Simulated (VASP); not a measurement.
Here is a VASP 6.6.1 calculation.

The input INCAR:

```
ALGO = Normal ; EDIFF = 1E-6
ENCUT = 500 ; GGA = PS
GGA_COMPAT = F ; ISIF = 2
ISMEAR = -1 ; LASPH = T
LCHARG = F ; LREAL = F
LWAVE = F ; NBANDS = 29
NELM = 120 ; PREC = Accurate
SIGMA = 0.15
```

KPOINTS

```
k-points
0
Gamma
  3 3 3
```

File POSCAR:

```
Sr3Zn
1.0
    5.4799420000      0.0000000000      0.0000000000
    0.0000000000      5.4799420000      0.0000000000
    0.0000000000      0.0000000000      5.4799420000
Sr Zn
3 1
Direct
    0.5000000000      0.0000000000      0.5000000000
    0.5000000000      0.5000000000      0.0000000000
    0.0000000000      0.5000000000      0.5000000000
    0.0000000000      0.0000000000      0.0000000000
```

Potentials or basis: VASP PAW PBE potentials, release 64 (Sr_sv, Zn).

Run with:

```sh
$ cat potpaw_PBE.64/Sr_sv/POTCAR potpaw_PBE.64/Zn/POTCAR > POTCAR
$ mpirun -np 1 vasp_std > vasp.out
```

**Question.** Predict the band gap on the k mesh.

**Answer.** Zero (bands 21 and 22 overlap by 0.18 eV).

**Question.** What does it give for the pressure?

**Answer.** -1.0 GPa.

Caveat: the k points lie up to 0.38 Å⁻¹ apart; the PAW data sets were made with another functional, which shifts forces and pressure a little.

Time and hardware: the PBEsol single point behind this (4 atoms in its input) took 28 s of wall time on one MPI rank of Intel Xeon (Emerald Rapids). The host was shared with other jobs, which can slow a run.
